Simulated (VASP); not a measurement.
# GdN (Fm-3m) in VASP: further runs

The runs below take GdN through single point, with PBE+U.

Program: VASP 6.6.1. These are calculated values, not measurements. Logs are shortened: lines on timing, memory, paths and dates and some standing lists are left out, and cuts for length are marked.

## (1) The cell of the first run

The structure is cubic, space group Fm-3m (No. 225). Conventional cell: a = 4.999 Å, b = 4.999 Å, c = 4.999 Å, α = 90.00°, β = 90.00°, γ = 90.00°. Gd (site symmetry m-3m) has 6 N at 2.50 Å within 3.3 Å. N (site symmetry m-3m) has 6 Gd at 2.50 Å within 3.3 Å.

## (2) Single point, PBE+U, collinear spin, ferromagnetic start

The input, INCAR:

```
SYSTEM = GdN
PREC = Accurate
ENCUT = 600
EDIFF = 1E-6
ISMEAR = 0
SIGMA = 0.05
LREAL = .FALSE.
LASPH = .TRUE.
NELM = 200
ALGO = Normal
ISIF = 2
LWAVE = .FALSE.
LCHARG = .FALSE.
ISPIN = 2
MAGMOM = 7.73 0.27
LORBIT = 11
NUPDOWN = 7.7
LMAXMIX = 6
LDAU = .TRUE.
LDAUTYPE = 1
LDAUL = 3 -1
LDAUU = 4 0
LDAUJ = 0.5 0
LDAUPRINT = 1
GGA = PE
NBANDS = 22
GGA_COMPAT = .FALSE.
```

The input, KPOINTS:

```
regular mesh
0
G
  7 7 7
  0 0 0
```

The input, POSCAR:

```
GdN
1.0
    0.0000000000      2.4994985700      2.4994985700
    2.4994985700      0.0000000000      2.4994985700
    2.4994985700      2.4994985700      0.0000000000
Gd N
1 1
Direct
    0.5000000000      0.5000000000      0.5000000000
    0.0000000000      0.0000000000      0.0000000000
```

Potentials or basis: VASP PAW PBE potentials, release 64 (Gd, N).

Run with:

```console
$ cat potpaw_PBE.64/Gd/POTCAR potpaw_PBE.64/N/POTCAR > POTCAR
$ mpirun -np 1 vasp_std > vasp.out
```

OUTCAR:

```text
SYSTEM = GdN
   PREC = Accurate
   ENCUT = 600
   EDIFF = 1E-6
   ISMEAR = 0
   LREAL = .FALSE.
   LASPH = .TRUE.
   NELM = 200
   ISIF = 2
   ISPIN = 2
   LORBIT = 11
   NUPDOWN = 7.7
   GGA = PE

 ion  position               nearest neighbor table
   1  0.500  0.500  0.500-   2 2.50   2 2.50   2 2.50   2 2.50   2 2.50   2 2.50
   2  0.000  0.000  0.000-   1 2.50   1 2.50   1 2.50   1 2.50   1 2.50   1 2.50

  LATTYP: Found a face centered cubic cell.
 ALAT       =     4.9989971400

  Lattice vectors:

 A1 = (   0.0000000000,   2.4994985700,   2.4994985700)
 A2 = (   2.4994985700,   0.0000000000,   2.4994985700)
 A3 = (   2.4994985700,   2.4994985700,   0.0000000000)

Analysis of symmetry for initial positions (statically):
=====================================================================
 Subroutine PRICEL returns:
 Original cell was already a primitive cell.

 Routine SETGRP: Setting up the symmetry group for a
 face centered cubic supercell.

 Subroutine GETGRP returns: Found 48 space group operations
 (whereof 48 operations were pure point group operations)
 out of a pool of 48 trial point group operations.

The static configuration has the point symmetry O_h .

Analysis of symmetry for dynamics (positions and initial velocities):
=====================================================================
 Subroutine PRICEL returns:
 Original cell was already a primitive cell.

 Routine SETGRP: Setting up the symmetry group for a
 face centered cubic supercell.

 Subroutine GETGRP returns: Found 48 space group operations
 (whereof 48 operations were pure point group operations)
 out of a pool of 48 trial point group operations.

The dynamic configuration has the point symmetry O_h .

Analysis of structural, dynamic, and magnetic symmetry:
=====================================================================
[... 182 lines left out ...]
  o =  0.9899  v = -0.0002 -0.0000  0.0003  0.0000  0.7906  0.0064  0.6124  0.0000  0.0000  0.0000  0.0000  0.0000  0.0000  0.0000      0.0000  0.0000  0.0000  0.0000  0.0000  0.0000  0.0000  0.0000  0.0000  0.0000  0.0000  0.0000  0.0000  0.0000
  o =  0.9899  v =  0.0001  0.0000 -0.0001  0.0000  0.0051 -1.0000  0.0039  0.0000  0.0000  0.0000  0.0000  0.0000  0.0000  0.0000      0.0000  0.0000  0.0000  0.0000  0.0000  0.0000  0.0000  0.0000  0.0000  0.0000  0.0000  0.0000  0.0000  0.0000
  o =  0.9924  v =  0.7906 -0.0000  0.6124  0.0000 -0.0000  0.0000 -0.0000  0.0000  0.0000  0.0000  0.0000  0.0000  0.0000  0.0000      0.0000  0.0000  0.0000  0.0000  0.0000  0.0000  0.0000  0.0000  0.0000  0.0000  0.0000  0.0000  0.0000  0.0000
  o =  0.9924  v = -0.0000 -0.0000 -0.0000  0.0005  0.6124 -0.0000 -0.7906  0.0000  0.0000  0.0000  0.0000  0.0000  0.0000  0.0000      0.0000  0.0000  0.0000  0.0000  0.0000  0.0000  0.0000  0.0000  0.0000  0.0000  0.0000  0.0000  0.0000  0.0000
  o =  0.9924  v =  0.0000  0.0000  0.0000 -1.0000  0.0003 -0.0000 -0.0004  0.0000  0.0000  0.0000  0.0000  0.0000  0.0000  0.0000      0.0000  0.0000  0.0000  0.0000  0.0000  0.0000  0.0000  0.0000  0.0000  0.0000  0.0000  0.0000  0.0000  0.0000

 number of electron      23.0000005 magnetization       7.7000087

 Free energy of the ion-electron system (eV)
  ---------------------------------------------------
  ext. energy  EPLUGINS =         0.00000000
  ---------------------------------------------------
  free energy    TOTEN  =       -22.16633187 eV

  energy without entropy =      -22.16277907  energy(sigma->0) =      -22.16455547

 E-fermi :   2.7232     XC(G=0): -11.5576

 val. band max:        5.7671110269   @ k =   0.4286   0.2857   0.1429
 cond. band min:       2.7698549974   @ k =   0.4286   0.2857   0.0000
 fundamental gap:     -2.9972560295
 Fermi energy:         5.7911901449

 spin component 1

 k-point     1 :       0.0000    0.0000    0.0000
  band No.  band energies     occupation
      1     -39.9182      1.00000
      2     -16.9255      1.00000
      3     -16.9255      1.00000
      4     -16.9255      1.00000
      5      -9.6110      1.00000
      6      -1.3830      1.00000
[... 489 lines left out ...]
     21      14.8842      0.00000
     22      16.3705      0.00000
 Fermi energy:         2.7231991551

 spin component 2

 k-point     1 :       0.0000    0.0000    0.0000
  band No.  band energies     occupation
      1     -36.7249      1.00000
      2     -14.5634      1.00000
      3     -14.5634      1.00000
      4     -14.5634      1.00000
      5      -9.1499      1.00000
      6       3.2466      0.00000
[... 489 lines left out ...]
     21      16.0925      0.00000
     22      17.8528      0.00000

------------------------ aborting loop because EDIFF is reached ----------------------------------------

  FORCE on cell =-STRESS in cart. coord.  units (eV):
  Direction    XX          YY          ZZ          XY          YZ          ZX
  --------------------------------------------------------------------------------------
  -------------------------------------------------------------------------------------
  Total        0.1334863      0.1334863      0.1334863     -0.0000000      0.0000000     -0.0000000
  in kB        6.8479193      6.8479193      6.8479193     -0.0000000      0.0000000     -0.0000000
  external PRESSURE =       6.8479193 kB  Pullay stress =       0.0000000 kB

 VOLUME and BASIS-vectors are now :
 -----------------------------------------------------------------------------
  energy-cutoff  :      600.00
  volume of cell :       31.23
      direct lattice vectors                 reciprocal lattice vectors
     0.000000000  2.499498570  2.499498570    -0.200040122  0.200040122  0.200040122
     2.499498570  0.000000000  2.499498570     0.200040122 -0.200040122  0.200040122
     2.499498570  2.499498570  0.000000000     0.200040122  0.200040122 -0.200040122

 POSITION                                       TOTAL-FORCE (eV/Angst)
 -----------------------------------------------------------------------------------
      2.49950      2.49950      2.49950         0.000000      0.000000     -0.000000
      0.00000      0.00000      0.00000        -0.000000     -0.000000      0.000000
 -----------------------------------------------------------------------------------
    total drift:                                0.000000      0.000000      0.000000

  FREE ENERGIE OF THE ION-ELECTRON SYSTEM (eV)
  ---------------------------------------------------
  free  energy   TOTEN  =       -22.1663318726 eV

  energy  without entropy=      -22.1627790734  energy(sigma->0) =      -22.16455547

 total charge

# of ion       s       p       d       f       tot
--------------------------------------------------
    1        2.032   5.645   0.593   6.966  15.235
    2        1.256   2.343   0.000   0.000   3.599
--------------------------------------------------
tot          3.288   7.988   0.593   6.966  18.835

 magnetization (x)

# of ion       s       p       d       f       tot
--------------------------------------------------
    1       -0.007  -0.073   0.174   6.893   6.987
    2       -0.002   0.160   0.000   0.000   0.158
--------------------------------------------------
tot         -0.009   0.087   0.174   6.893   7.145
```

OSZICAR:

```text
N       E                     dE             d eps       ncg     rms          rms(c)
DAV:   1     0.142781415235E+03    0.14278E+03   -0.87443E+03  2436   0.582E+03
DAV:   2     0.666077294758E+00   -0.14212E+03   -0.12300E+03  2418   0.525E+02
DAV:   3    -0.180496101558E+02   -0.18716E+02   -0.18359E+02  2674   0.122E+02
DAV:   4    -0.204092516736E+02   -0.23596E+01   -0.23443E+01  3332   0.296E+01
DAV:   5    -0.205002294262E+02   -0.90978E-01   -0.90906E-01  2758   0.741E+00    0.383E+01
DAV:   6    -0.225795453786E+02   -0.20793E+01   -0.22052E+01  2634   0.168E+02    0.892E+01
DAV:   7    -0.223798753580E+02    0.19967E+00   -0.22144E+00  2804   0.158E+01    0.727E+01
DAV:   8    -0.221911556502E+02    0.18872E+00   -0.25558E-01  3090   0.129E+01    0.503E+01
DAV:   9    -0.221566187871E+02    0.34537E-01   -0.36729E-01  2870   0.180E+01    0.159E+01
DAV:  10    -0.221621719338E+02   -0.55531E-02   -0.11547E-01  2830   0.609E+00    0.950E+00
DAV:  11    -0.221660512652E+02   -0.38793E-02   -0.13296E-02  2910   0.147E+00    0.534E+00
DAV:  12    -0.221662696392E+02   -0.21837E-03   -0.30166E-03  2778   0.120E+00    0.102E+00
DAV:  13    -0.221663149277E+02   -0.45289E-04   -0.54702E-04  3112   0.318E-01    0.316E-01
DAV:  14    -0.221663276398E+02   -0.12712E-04   -0.68121E-05  2634   0.701E-02    0.105E-01
DAV:  15    -0.221663305448E+02   -0.29049E-05   -0.88166E-06  2672   0.317E-02    0.651E-02
DAV:  16    -0.221663315523E+02   -0.10075E-05   -0.13229E-06  1932   0.236E-02    0.232E-02
DAV:  17    -0.221663318726E+02   -0.32030E-06   -0.40372E-07  1196   0.113E-02
   1 F= -.22166332E+02 E0= -.22164555E+02  d E =-.355280E-02  mag=     7.7000
```

stdout:

```text
POSCAR found type information on POSCAR GdN
 POSCAR found :  2 types and       2 ions
 scaLAPACK will be used
 LDA part: xc-table for (Slater+PW92), standard interpolation
 POSCAR, INCAR and KPOINTS ok, starting setup
 FFT: planning ... GRIDC
 FFT: planning ... GRID_SOFT
 FFT: planning ... GRID
 WAVECAR not read
 entering main loop
```

It took 64 s on 1 thread of Intel Xeon (Emerald Rapids), shared host; peak memory 0.2 GiB.

Results:

| Quantity | Value |
| --- | --- |
| Free energy | -22.1663 eV |
| Pressure | 0.7 GPa |
| Net moment | 7.70 μB per cell |
| Site moments | Gd +6.99; N +0.16 μB |
| Valence electrons inside the program's atomic spheres | Gd 15.23; N 3.60 |

Eigenvalues of the final occupation matrices:
```csv
site,spin,trace,eigenvalues
site 1 f,1,6.94,0.99 0.99 0.99 0.99 0.99 0.99 0.99
site 1 f,2,0.04,0.00 0.00 0.00 0.00 0.01 0.01 0.01
```

Caveat: spin-orbit coupling is left out, which moves the levels of the heavy elements; the total moment is fixed, so each spin has its own Fermi level and the state may be an excited one; a cell with one magnetic atom can't hold antiferromagnetic order, which such compounds often take.

## (3) Single point, PBE+U, collinear spin, ferromagnetic start

The input, INCAR:

```
SYSTEM = GdN
PREC = Accurate ; ENCUT = 600
EDIFF = 1E-6 ; ISMEAR = 0
SIGMA = 0.05 ; LREAL = .False.
LASPH = .True. ; NELM = 200
ALGO = Normal ; ISIF = 2
LWAVE = .False. ; LCHARG = .False.
ISPIN = 2 ; MAGMOM = 7 0
LORBIT = 11 ; LMAXMIX = 6
LDAU = .True. ; LDAUTYPE = 1
LDAUL = 3 -1 ; LDAUU = 4 0
LDAUJ = 0.5 0 ; LDAUPRINT = 1
GGA = PE ; NBANDS = 22
GGA_COMPAT = .False.
```

The input, KPOINTS:

```
Automatic mesh
0
Gamma
  7 7 7
  0 0 0
```

POSCAR is that of step 2.

Potentials or basis: VASP PAW PBE potentials, release 64 (Gd, N).

Run with:

```console
$ cat potpaw_PBE.64/Gd/POTCAR potpaw_PBE.64/N/POTCAR > POTCAR
$ mpirun -np 1 vasp_std > vasp.out
```

Run time: 68 s. Hardware: 1 thread of Intel Xeon 8481C, shared host; peak memory 0.2 GiB.

The run converged. Its results:

* Free energy: -22.9536 eV
* Pressure: -0.2 GPa
* Band gap on the k mesh: zero (filled and empty bands overlap)
* Net moment: 7.00 μB per cell
* Site moments: Gd +6.86; N -0.11 μB
* Valence electrons inside the program's atomic spheres: Gd 15.21; N 3.62

Levels at points of the mesh, in eV from the Fermi level:
Spin up:
```tsv
k point	band 12	band 13	band 14	band 15	band 16	band 17	band 18	band 19
(0.00, 0.00, 0.00)	-4.77	0.37	0.37	0.37	2.72	2.72	2.72	3.40
```
Spin down:
```tsv
k point	band 5	band 6	band 7	band 8	band 9	band 10	band 11	band 12
(0.00, 0.00, 0.00)	-12.78	-0.38	-0.38	-0.38	3.48	3.55	3.55	3.55
```

Eigenvalues of the final occupation matrices:
```
    site  spin  trace                         eigenvalues
site 1 f     1   6.93  0.99 0.99 0.99 0.99 0.99 0.99 0.99
site 1 f     2   0.06  0.00 0.00 0.00 0.00 0.01 0.01 0.01
```

Caveat: spin-orbit coupling is left out, which moves the levels of the heavy elements; a cell with one magnetic atom can't hold antiferromagnetic order, which such compounds often take. The state reached can hang on the start; a lower one may exist.

(Part 1 of 2 ends here.)

The gap in the log of VASP goes by the Fermi energy; the results here count the filled bands.